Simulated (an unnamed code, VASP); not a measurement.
Ge: VASP beside the unnamed code

```
Ge
1.0
     4.01283    0.00000    0.00000
     0.00000    4.01283    0.00000
     0.00000    0.00000   24.93126
Ge
8
Direct
  0.00000 0.50000 0.29872
  0.00000 0.00000 0.35710
  0.50000 0.00000 0.41455
  0.50000 0.50000 0.47140
  0.00000 0.50000 0.52860
  0.00000 0.00000 0.58545
  0.50000 0.00000 0.64290
  0.50000 0.50000 0.70128
```

Alike in both runs: functional r2SCAN; k mesh 9 × 9 × 1; occupations gaussian, width 0.05 eV; no spin polarisation.

The unnamed code relaxed the structure, and its values are those at the end. VASP's run is a single point on that final structure, the one shown.

|  | VASP | unnamed code |
| --- | --- | --- |
| version | VASP 6.6.1 | unnamed code |
| potentials or method | VASP PAW PBE potentials, release 64 (Ge_d) | scalar-relativistic, plane waves, PAW |
| plane-wave cutoff (eV) | 520 | 500 |
| valence electrons in the cell | 112 | 112 |

VASP gave:

```
gap on the k mesh at the Fermi level (eV) : none
rms of the force components (eV/Å)        : 0.011
```

**Question.** What did the unnamed code give for the same quantities?

**Answer.** gap on the k mesh at the Fermi level (eV): none; rms of the force components (eV/Å): 0.008.

VASP's potentials were made for PBE, not for r2SCAN. A gap of «none» marks a metal or a gap that the smearing closes. The unnamed code's warnings: xc potential rough in thin density.

Run times:

|  | VASP | unnamed code |
| --- | --- | --- |
| wall time | not given | 6.5 min |
| run on | 4 cores (one MPI rank each) | 1 thread |
| processor | virtual AMD Turin | Intel Xeon Platinum 8488C (Sapphire Rapids) |
| launch command | `mpirun -np 4 vasp_std > vasp.out` | `dft run input.yaml --threads 1 --pin off --max-ram 2560MiB --backend cpu --events-out ev --progress --plain --runs-dir out` |

Each run was timed once on a host shared with other jobs, which can slow it. The unnamed code's time covers its whole relaxation, of 3 steps. The unnamed code was a development build.
